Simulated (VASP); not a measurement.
# Al15CN16 (a cell with a defect) in VASP: notebook

Al15CN16 (a cell with a defect) is run at these levels: PBE; tasks: single point, relaxation of the atoms.

Program: VASP 6.6.1. These are calculated values, not measurements. Logs are shortened: lines on timing, memory, paths and dates and some standing lists are left out, and cuts for length are marked.

### 1 The cell of the first run

The cell holds a defect, 32 atoms: a = 6.260 Å, b = 6.260 Å, c = 10.035 Å, α = 90.00°, β = 90.00°, γ = 120.00°.

### 2 Single point, PBE

The input, INCAR:

```
SYSTEM = Al15CN16
  ALGO = Normal
  EDIFF = 1E-6
  ENCUT = 520
  GGA = PE
  GGA_COMPAT = .False.
  ISIF = 2
  ISMEAR = 0
  LASPH = .True.
  LCHARG = .False.
  LREAL = Auto
  LWAVE = .False.
  NBANDS = 86
  NELECT = 128.0
  NELM = 120
  PREC = Accurate
  SIGMA = 0.01
```

The input, KPOINTS:

```
Automatic mesh
0
Gamma
  1 1 1
  0.25 0.25 0.25
```

The input, POSCAR:

```
Al15CN16
1.0
    6.2595139128      0.0000000578      0.0000000000
   -3.1297570064      5.4208980350      0.0000000000
    0.0000000000      0.0000000000     10.0348065929
Al C N
15 1 16
Direct
    0.3287297511      0.1708089525      0.2519113292
    0.3334294814      0.1656488931      0.7432832052
    0.1666181571      0.3332582714      0.9972774184
    0.3292526293      0.6571013496      0.2517106090
    0.1543061011      0.8263357720      0.5023214756
    0.3339888333      0.6669330628      0.7429666861
    0.1689936918      0.8342082043      0.9992944382
    0.8434867062      0.1709970808      0.2516427672
    0.6729881944      0.3454347512      0.5023838549
    0.8320446343      0.1651781222      0.7432570977
    0.6653758609      0.3305272586      0.9994484694
    0.8334953178      0.6662818058      0.2481057774
    0.6711723973      0.8276196407      0.5024661056
    0.8333180037      0.6659193744      0.7538046532
    0.6655166932      0.8340821525      0.9992439172
    0.1656745896      0.3308131422      0.5059245199
    0.3078262277      0.1905746848      0.4488986009
    0.1683679241      0.3321522281      0.1855518679
    0.3308788422      0.1687766944      0.9345171246
    0.1671716774      0.3312072363      0.6584384145
    0.3061460896      0.6199694313      0.4484579544
    0.1725340284      0.8340718010      0.1944080676
    0.3309083328      0.6650155905      0.9339283347
    0.1652498898      0.8303507713      0.6888042656
    0.8825992088      0.1956048312      0.4487164696
    0.6657413565      0.3270961880      0.1946969369
    0.8346252305      0.1686851863      0.9340900495
    0.6685701040      0.3338277304      0.6887338902
    0.8313489195      0.6681029083      0.4377046180
    0.6663160784      0.8340030873      0.1934110388
    0.8321507660      0.6672037782      0.9431166643
    0.6692127767      0.8304621020      0.6886356391
```

Potentials or basis: VASP PAW PBE potentials, release 64 (Al, C, N).

Started as:

```
$ cat potpaw_PBE.64/Al/POTCAR potpaw_PBE.64/C/POTCAR potpaw_PBE.64/N/POTCAR > POTCAR
$ mpirun -np 1 vasp_std > vasp.out
```

OUTCAR:

```text
SYSTEM = Al15CN16
   EDIFF = 1E-6
   ENCUT = 520
   GGA = PE
   ISIF = 2
   ISMEAR = 0
   LASPH = .True.
   LREAL = Auto
   NELECT = 128.0
   NELM = 120
   PREC = Accurate

 ion  position               nearest neighbor table
   1  0.329  0.171  0.252-  18 1.87  22 1.92  26 1.92  17 1.99   8 3.04   4 3.04   3 3.10  11 3.12
                             7 3.12  12 3.13   9 3.13   5 3.13  12 3.13   4 3.22   8 3.22
   2  0.333  0.166  0.743-  28 1.90  24 1.90  19 1.92  20 1.99   5 3.04   9 3.04  10 3.12   6 3.12
                             3 3.13  14 3.13  14 3.13   7 3.13   6 3.14  10 3.14  11 3.14
   3  0.167  0.333  0.997-  18 1.89  19 1.89  23 1.91  27 1.91   8 3.10   4 3.10   1 3.10   2 3.13
                             6 3.13   7 3.13  10 3.13  15 3.13  11 3.13  11 3.13  15 3.13   7 3.13
   4  0.329  0.657  0.252-  18 1.88  22 1.90  30 1.92  21 1.98   8 3.04   1 3.04   3 3.10  15 3.12
                             7 3.12  13 3.13  12 3.13   5 3.13  12 3.13   1 3.22   8 3.22
   5  0.154  0.826  0.502-  29 1.87  24 1.87  21 2.02  17 2.05   9 3.01  13 3.03   6 3.04   2 3.04
                            14 3.07  12 3.09   1 3.13   4 3.13  13 3.23   9 3.25
   6  0.334  0.667  0.743-  24 1.88  32 1.90  23 1.92  20 2.01  13 3.03   5 3.04  10 3.12   2 3.12
                             3 3.13  14 3.13  14 3.13   2 3.14  15 3.14   7 3.14  10 3.14
   7  0.169  0.834  0.999-  31 1.91  23 1.91  19 1.93  22 1.96  14 3.06  12 3.09  11 3.11  15 3.11
                             1 3.12   4 3.12   3 3.13   3 3.13   2 3.13   6 3.14  15 3.15  11 3.15
   8  0.843  0.171  0.252-  18 1.88  26 1.90  30 1.92  25 1.99   1 3.04   4 3.04   3 3.10  15 3.12
                            11 3.12  12 3.13  13 3.13  12 3.13   9 3.13   4 3.22   1 3.22
   9  0.673  0.345  0.502-  29 1.87  28 1.87  25 2.03  17 2.06   5 3.01  13 3.02  10 3.04   2 3.04
[... 16 lines left out ...]
  19  0.331  0.169  0.935-   3 1.89   2 1.92   7 1.93  11 1.93
  20  0.167  0.331  0.658-  16 1.53   2 1.99  10 2.01   6 2.01
  21  0.306  0.620  0.448-  16 1.67   4 1.98   5 2.02  13 2.06
[... 9 lines left out ...]
  31  0.832  0.667  0.943-  15 1.89  14 1.90  11 1.91   7 1.91
  32  0.669  0.830  0.689-  13 1.87  10 1.90   6 1.90  14 1.90

  LATTYP: Found a hexagonal cell.
 ALAT       =     6.2595139128
 C/A-ratio  =     1.6031287306

  Lattice vectors:

 A1 = (   6.2595139128,   0.0000000578,   0.0000000000)
 A2 = (  -3.1297570064,   5.4208980350,   0.0000000000)
 A3 = (   0.0000000000,   0.0000000000,  10.0348065929)

Analysis of symmetry for initial positions (statically):
=====================================================================
 Subroutine PRICEL returns:
 Original cell was already a primitive cell.

 Routine SETGRP: Setting up the symmetry group for a
 hexagonal supercell.

 Subroutine GETGRP returns: Found  1 space group operations
 (whereof  1 operations were pure point group operations)
 out of a pool of 24 trial point group operations.

The static configuration has the point symmetry C_1 .

Analysis of symmetry for dynamics (positions and initial velocities):
=====================================================================
 Subroutine PRICEL returns:
 Original cell was already a primitive cell.

 Routine SETGRP: Setting up the symmetry group for a
 hexagonal supercell.

 Subroutine GETGRP returns: Found  1 space group operations
 (whereof  1 operations were pure point group operations)
 out of a pool of 24 trial point group operations.

The dynamic configuration has the point symmetry C_1 .

 Subroutine INISYM returns: Found  1 space group operations
 (whereof  1 operations are pure point group operations),
 and found     1 'primitive' translations

----------------------------------------------------------------------------------------

                                     Primitive cell

  volume of cell :     340.5029

  direct lattice vectors                    reciprocal lattice vectors
     6.259513913  0.000000058  0.000000000     0.159756813  0.092235641  0.000000000
    -3.129757006  5.420898035  0.000000000    -0.000000002  0.184471279  0.000000000
     0.000000000  0.000000000 10.034806593     0.000000000  0.000000000  0.099653141

  length of vectors
     6.259513913  6.259513913 10.034806593     0.184471279  0.184471279  0.099653141

  position of ions in fractional coordinates (direct lattice)
     0.328729751  0.170808953  0.251911329
     0.333429481  0.165648893  0.743283205
     0.166618157  0.333258271  0.997277418
     0.329252629  0.657101350  0.251710609
     0.154306101  0.826335772  0.502321476
     0.333988833  0.666933063  0.742966686
[... 24 lines left out ...]
     0.832150766  0.667203778  0.943116664
     0.669212777  0.830462102  0.688635639

  ion indices of the primitive-cell ions
   primitive index   ion index
                 1           1
                 2           2
                 3           3
                 4           4
                 5           5
                 6           6
[... 24 lines left out ...]
                31          31
                32          32

----------------------------------------------------------------------------------------

 KPOINTS: Automatic mesh

Automatic generation of k-mesh.
 Grid dimensions read from file:
 generate k-points for:    1    1    1

 Generating k-lattice:

  Cartesian coordinates                     Fractional coordinates (reciprocal lattice)
     0.159756813  0.092235641  0.000000000     1.000000000 -0.000000000  0.000000000
    -0.000000002  0.184471279  0.000000000     0.000000000  1.000000000  0.000000000
     0.000000000  0.000000000  0.099653141     0.000000000  0.000000000  1.000000000

  Length of vectors
     0.184471279  0.184471279  0.099653141

  Shift w.r.t. Gamma in fractional coordinates (k-lattice)
     0.250000000  0.250000000  0.250000000

 Subroutine IBZKPT returns following result:
 ===========================================

 Found      6 irreducible k-points:

 Following reciprocal coordinates:
            Coordinates               Weight
  0.250000  0.250000  0.250000      2.000000
 -0.250000  0.500000  0.250000      2.000000
  0.500000  0.250000  0.250000      2.000000
 -0.250000 -0.250000  0.250000      2.000000
  0.250000  0.500000  0.250000      2.000000
  0.500000 -0.250000  0.250000      2.000000
   k-points           NKPTS =      6   k-points in BZ     NKDIM =      6   number of bands    NBANDS=     86
   number of dos      NEDOS =    301   number of ions     NIONS =     32
   total plane-waves  NPLWV = 184320
   dimension x,y,z NGX =    48 NGY =   48 NGZ =   80
   dimension x,y,z NGXF=    96 NGYF=   96 NGZF=  160
   ions per type =              15   1  16
   NGX,Y,Z   is equivalent  to a cutoff of  12.75, 12.75, 13.25 a.u.
   NGXF,Y,Z  is equivalent  to a cutoff of  25.50, 25.50, 26.51 a.u.
 SYSTEM =  Al15CN16
   PREC   = accura    normal or accurate (medium, high low for compatibility)
   ISTART =      0    job   : 0-new  1-cont  2-samecut
   ICHARG =      2    charge: 1-file 2-atom 10-const
   ISPIN  =      1    spin polarized calculation?
   LNONCOLLINEAR =      F non collinear calculations
   LSORBIT =      F    spin-orbit coupling
   LASPH  =      T    aspherical Exc in radial PAW
   ENCUT  =  520.0 eV  38.22 Ry    6.18 a.u.  11.64 11.64 18.66*2*pi/ulx,y,z
   NELM   =    120;   NELMIN=  2; NELMDL= -5     # of ELM steps
   EDIFF  = 0.1E-05   stopping-criterion for ELM
   LREAL  =      T    real-space projection
   EDIFFG = 0.1E-04   stopping-criterion for IOM
   NSW    =      0    number of steps for IOM
   IBRION =     -1    ionic relax: 0-MD 1-quasi-New 2-CG
   NFREE  =      0    steps in history (QN), initial steepest desc. (CG)
   ISIF   =      2    stress and relaxation
   ISYM   =      2    0-nonsym 1-usesym 2-fastsym
   POTIM  = 0.5000    time-step for ionic-motion
   TEBEG  =    0.0;   TEEND  =   0.0 temperature during run
   PSTRESS=    0.0 pullay stress
   NELECT =     128.0000    total number of electrons
   NUPDOWN=      -1.0000    fix difference up-down
   EMIN   =  10.00;   EMAX   =-10.00  energy-range for DOS
   EFERMI =   0.00;   METHOD = LEGACY
   ISMEAR =     0;   SIGMA  =   0.01  broadening in eV -4-tet -1-fermi 0-gaus
   EFERMI_NEDOS =   21; number of points for ismear=-14 and -15
   IALGO  =     38    algorithm
   IMIX   =      4    mixing-type and parameters
     AMIX     =   0.40;   BMIX     =  1.00
     AMIX_MAG =   1.60;   BMIX_MAG =  1.00
  volume/ion in A,a.u.               =      10.64        71.81
  Fermi-wavevector in a.u.,A,eV,Ry     =   1.181511  2.232733 18.993310  1.395969
  Thomas-Fermi vector in A             =   2.317783
   LORBIT       =      0    0 simple, 1 ext, 2 COOP (PROOUT), +10 PAW based schemes
   GGA     = PE    functional components
   LHFCALC =     F    Hartree Fock is set to
   AEXX    =    0.0000 exact exchange contribution
   IVDW    =     0    specifies the selected vdW correction
   LEPSILON=     F    determine dielectric tensor
   LRPA    =     F    only Hartree local field effects (RPA)
 non-spin polarized calculation
 Gauss-broadening in eV      SIGMA  =   0.01
  energy-cutoff  :      520.00
  volume of cell :      340.50
 maximum number of plane-waves:      9148
 NGX is ok and might be reduce to    48

 number of electron     128.0000001 magnetization

 Free energy of the ion-electron system (eV)
  ---------------------------------------------------
  ext. energy  EPLUGINS =         0.00000000
  ---------------------------------------------------
  free energy    TOTEN  =      -247.47033138 eV

  energy without entropy =     -247.47033138  energy(sigma->0) =     -247.47033138

 E-fermi :   5.4152     XC(G=0): -10.7722

 val. band max:        5.3588975126   @ k =   0.2500   0.2500   0.2500
 cond. band min:       9.2863022803   @ k =   0.5000   0.2500   0.2500
 fundamental gap:      3.9274047677
 Fermi energy:         5.4151861369

 k-point     1 :       0.2500    0.2500    0.2500
  band No.  band energies     occupation
      1     -10.8234      2.00000
      2      -8.5423      2.00000
      3      -8.3053      2.00000
      4      -8.1373      2.00000
      5      -7.9205      2.00000
      6      -7.7794      2.00000
[... 463 lines left out ...]
     75      12.4545      0.00000
     76      12.6793      0.00000
 [bands above 76 left out]

------------------------ aborting loop because EDIFF is reached ----------------------------------------

  FORCE on cell =-STRESS in cart. coord.  units (eV):
  Direction    XX          YY          ZZ          XY          YZ          ZX
  --------------------------------------------------------------------------------------
  -------------------------------------------------------------------------------------
  Total      -27.2231651    -28.5117961    -19.9490442     -1.2876357     -0.0720289     -0.0768440
  in kB     -128.0938689   -134.1572982    -93.8667578     -6.0587458     -0.3389193     -0.3615762
  external PRESSURE =    -118.7059750 kB  Pullay stress =       0.0000000 kB

 VOLUME and BASIS-vectors are now :
 -----------------------------------------------------------------------------
  energy-cutoff  :      520.00
  volume of cell :      340.50
      direct lattice vectors                 reciprocal lattice vectors
     6.259513913  0.000000058  0.000000000     0.159756813  0.092235641  0.000000000
    -3.129757006  5.420898035  0.000000000    -0.000000002  0.184471279  0.000000000
     0.000000000  0.000000000 10.034806593     0.000000000  0.000000000  0.099653141

 POSITION                                       TOTAL-FORCE (eV/Angst)
 -----------------------------------------------------------------------------------
      1.52310      0.92594      2.52788         0.120433     -0.069574      0.004440
      1.56867      0.89797      7.45870         0.099328     -0.063111     -0.012634
     -0.00007      1.80656     10.00749        -0.116211      0.065618      0.006469
      0.00439      3.56208      2.52587         0.100721     -0.071760      0.009007
     -1.62035      4.47948      5.04070        -0.096479      0.012933      0.022851
      0.00327      3.61538      7.45553         0.078304     -0.060761      0.015227
[... 24 lines left out ...]
      3.12067      3.61684      9.46399         0.165314     -0.092441     -0.005036
      1.58980      4.50185      6.91033        -0.184730      0.078343      0.015683
 -----------------------------------------------------------------------------------
    total drift:                                0.002252      0.001652      0.010243

  FREE ENERGIE OF THE ION-ELECTRON SYSTEM (eV)
  ---------------------------------------------------
  free  energy   TOTEN  =      -247.4703313754 eV

  energy  without entropy=     -247.4703313754  energy(sigma->0) =     -247.47033138
```

Run time: 6.4 min. Hardware: 1 thread of Intel Xeon 8481C, shared host; peak memory 0.48 GiB.

Results:

```yaml
Free_energy: -247.4703 eV
Largest_force: 0.391 eV/Å
```

Forces on the atoms (eV/Å):
```
Al   0.120 -0.070  0.004
Al   0.099 -0.063 -0.013
Al  -0.116  0.066  0.006
Al   0.101 -0.072  0.009
Al  -0.096  0.013  0.023
Al   0.078 -0.061  0.015
Al  -0.106  0.049  0.020
Al   0.117 -0.047  0.014
Al  -0.058  0.069  0.022
Al   0.089 -0.027  0.008
Al  -0.099  0.067  0.016
Al   0.131 -0.071  0.008
Al  -0.105  0.079 -0.031
Al   0.130 -0.077  0.005
Al  -0.118  0.068 -0.024
C   -0.109  0.106 -0.018
N    0.014  0.022 -0.043
N   -0.165  0.089  0.002
N    0.153 -0.092 -0.070
N   -0.098  0.066  0.027
N    0.327  0.031  0.005
N   -0.180  0.088 -0.046
N    0.163 -0.094  0.036
N   -0.174  0.111 -0.022
N    0.118 -0.372 -0.008
N   -0.167  0.111 -0.048
N    0.160 -0.089  0.036
N   -0.170  0.100 -0.010
N    0.171 -0.093 -0.019
N   -0.189  0.106  0.083
N    0.165 -0.092 -0.005
N   -0.185  0.078  0.016
```

Caveat: the k points lie up to 0.58 Å⁻¹ apart; the cell carries a net charge on a neutralising background, which shifts energy and pressure; the cell is charged against a uniform background, so pressure and absolute levels hang on convention.

[end of part 1 of 2]
